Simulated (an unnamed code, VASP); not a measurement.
Two plane-wave programs on Sb

```
Sb
1.0
    -1.57654    1.57654    2.71194
     1.57654   -1.57654    2.71194
     1.57654    1.57654   -2.71194
Sb
1
Direct
  0.00000 0.00000 0.00000
```

Alike in both runs: task single point; functional r2SCAN; k mesh 22 × 22 × 22; occupations gaussian, width 0.15 eV; no spin polarisation.

|  | VASP | unnamed code |
| --- | --- | --- |
| version | VASP 6.6.1 | unnamed code |
| potentials or method | VASP PAW PBE potentials, release 64 (Sb) | scalar-relativistic, plane waves, PAW |
| plane-wave cutoff (eV) | 550 | 500 |
| valence electrons in the cell | 5 | 15 |

VASP gave:

* gap on the k mesh at the Fermi level (eV): none
* pressure (GPa): 1.2
* traceless stress, the component that is largest in VASP (GPa): 0.70

Estimate the unnamed code's values.

gap on the k mesh at the Fermi level (eV): none; pressure (GPa): 1.3; traceless stress, the component that is largest in VASP (GPa): 0.75.

VASP's potentials were made for PBE, not for r2SCAN. A gap of «none» marks a metal or a gap that the smearing closes. The functional is the same, so the differences come from potentials, cutoffs and numerics. VASP's potentials hold 5 valence electrons a cell and the unnamed code's 15, so a difference there can come from the potentials and not from the codes.

Spin-orbit coupling is off throughout.

Cost of the runs:

- unnamed code: 34 s of wall time on 1 thread (processor not recorded), started by `dft run input.yaml --threads 1 --pin off --max-ram 1228MiB --backend cpu --events-out ev --progress --plain --runs-dir out`.

Each run was timed once on a host shared with other jobs, which can slow it. A run may also have computed things that aren't shown. The unnamed code was a development build.
